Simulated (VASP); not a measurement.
Set up this calculation in VASP 6.6.1, as the native input.

```
Task                   : relaxation of cell and atoms
Functional             : PBE
Potentials or basis    : VASP PAW PBE potentials, release 64 (Li_sv, Tb_3, Br), 4f in core
Cutoff                 : 750 eV
k mesh                 : 8 × 8 × 8
Occupations            : gaussian, width 0.1 eV
Spin                   : no spin polarisation
Dipole correction      : no
Further INCAR settings : ALGO = Normal; EDIFF = 1e-07; IBRION = 2; EDIFFG = -0.01; NSW = 100; ISIF = 3
```

The structure of LiTbBr3 lies in POSCAR:

```
LiTbBr3
1.0
    5.0531725700      0.0000000000      0.0000000000
    0.0000000000      5.0531725700      0.0000000000
    0.0000000000      0.0000000000      5.0457579600
Li Tb Br
1 1 3
Direct
    0.5000000000      0.5000000000      0.4850699900
    0.0000000000      0.0000000000      0.9967579800
    0.5000000000      0.0000000000      0.4853650000
    0.5000000000      0.5000000000      0.9850419800
    0.0000000000      0.5000000000      0.4853650000
```

The cell was generated, and may not be a known phase.

The input as run:

INCAR

```
SYSTEM = LiTbBr3
PREC     = Accurate       ! precision mode
ENCUT    = 750            ! plane-wave cutoff, eV
EDIFF    = 1E-7           ! SCF threshold, eV
ISMEAR   = 0              ! smearing method
SIGMA    = 0.1            ! smearing width, eV
LREAL    = .FALSE.        ! projectors in reciprocal space
LASPH    = .TRUE.         ! aspherical terms in the spheres
NELM     = 200            ! most SCF steps
ALGO     = Normal         ! electronic algorithm
ISIF     = 3              ! what is computed and relaxed
LWAVE    = .FALSE.        ! write WAVECAR
LCHARG   = .FALSE.        ! write CHGCAR
GGA      = PE             ! functional
IBRION   = 2              ! ionic algorithm
NSW      = 100            ! ionic steps
EDIFFG   = -0.01          ! ionic threshold
GGA_COMPAT= .FALSE.      
NELMIN   = 4            
LMAXMIX  = 6              ! l up to which the mixer works
```

KPOINTS

```
regular mesh
0
G
  8 8 8
  0 0 0
```

Potentials or basis: VASP PAW PBE potentials, release 64 (Li_sv, Tb_3, Br), 4f in core.

Launch:

```bash
$ cat potpaw_PBE.64/Li_sv/POTCAR potpaw_PBE.64/Tb_3/POTCAR potpaw_PBE.64/Br/POTCAR > POTCAR
$ mpirun -np 1 vasp_std > vasp.out
```

Results of the run:

```yaml
Relaxed_volume: 28.90 Å³/atom
Relaxed_cell: a = 5.161 Å, b = 5.161 Å, c = 5.426 Å, α = 90.00°, β = 90.00°, γ = 90.00°
Space_group_after_relaxing_to_0.1_Å: P4mm (No. 99)
Energy_gained_by_relaxing: 178.1 meV/atom
Ionic_steps: 41
Pressure_after_relaxing: 0.0 GPa
Largest_force_after_relaxing: 0.008 eV/Å
Band_gap_on_the_k_mesh: zero (an odd number of electrons rules out a gap without spin polarisation)
```

Caveat: spin-orbit coupling is left out, which moves the levels of the heavy elements; the 4f electrons are frozen in the core, so they carry no moment and show no levels; an odd number of electrons without spin polarisation forces a metal; a magnetic or distorted state may lie lower; the run has no spin polarisation.

Wall time 82 min on 1 thread of Intel(R) Xeon(R) Platinum 8559C (Emerald Rapids), with other jobs on the host, peak memory 0.62 GiB.
